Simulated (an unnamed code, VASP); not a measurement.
## One calculation of GaH4N, two programs

```xyz
24
Lattice="12.9000 0.0000 0.0000 0.0000 13.2000 0.0000 0.0000 0.0000 15.0000" Properties=species:S:1:pos:R:3 pbc="T T T"
Ga    6.0950    6.2773    4.7334
Ga    5.5556    5.6872   10.1756
Ga    5.0675    7.7354    7.3937
Ga    7.5912    5.2368    7.3699
N     6.6185    6.7857    6.5870
N     7.3834    5.3496    9.3923
N     5.2317    7.5254    9.4106
N     4.6895    4.8493    5.3642
H     7.1967    5.4285    4.0174
H     5.2220    7.3751    4.0396
H     5.7028    5.8217   11.7355
H     4.5602    4.7037    9.4703
H     7.3360    7.5093    6.4711
H     5.1888    9.2707    7.0855
H     3.7487    6.9201    7.0616
H     7.6951    4.4391    9.7442
H     8.0632    6.0116    9.7770
H     9.1237    5.3898    7.0624
H     6.7990    3.9111    7.0116
H     4.3431    7.8597    9.7950
H     5.9243    8.1860    9.7737
H     5.1881    4.1623    5.9458
H     4.0085    5.3324    5.9654
H     4.1951    4.3600    4.6170
```

Alike in both runs: functional PBE; k mesh 1 × 1 × 1; occupations gaussian, width 0.05 eV; no spin polarisation.

The unnamed code relaxed the structure, and its values are those at the end. VASP's run is a single point on that final structure, the one shown.

```csv
,VASP,unnamed code
version,VASP 6.6.1,unnamed code
potentials or method,"VASP PAW PBE potentials, release 64 (Ga_d, N, H)","scalar-relativistic, plane waves, PAW"
plane-wave cutoff (eV),520,420
valence electrons in the cell,88,88
```

VASP gave:

```
gap on the k mesh at the Fermi level (eV) : 5.14
rms of the force components (eV/Å)        : 0.017
```

Question: What did the unnamed code give for the same quantities?

Answer: gap on the k mesh at the Fermi level (eV): 5.14; rms of the force components (eV/Å): 0.008.

The unnamed code's warnings: xc potential rough in thin density.

Cost of the runs:

|  | unnamed code | VASP |
| --- | --- | --- |
| wall time | 85 s | not given |
| run on | 4 threads | 1 core |
| processor | Intel Xeon 6975P-C (Granite Rapids) | Intel Xeon 8259CL |
| launch command | `dft run input.yaml --threads 4 --pin off --max-ram 11264MiB --backend cpu --events-out ev --progress --plain --runs-dir out` | `mpirun -np 1 vasp_gam > vasp.out` |

Each time is that of a single run on a host shared with other jobs, which can slow it. The unnamed code's time covers its whole relaxation, of 34 steps. The unnamed code was a development build. These times show the scale of the cost.
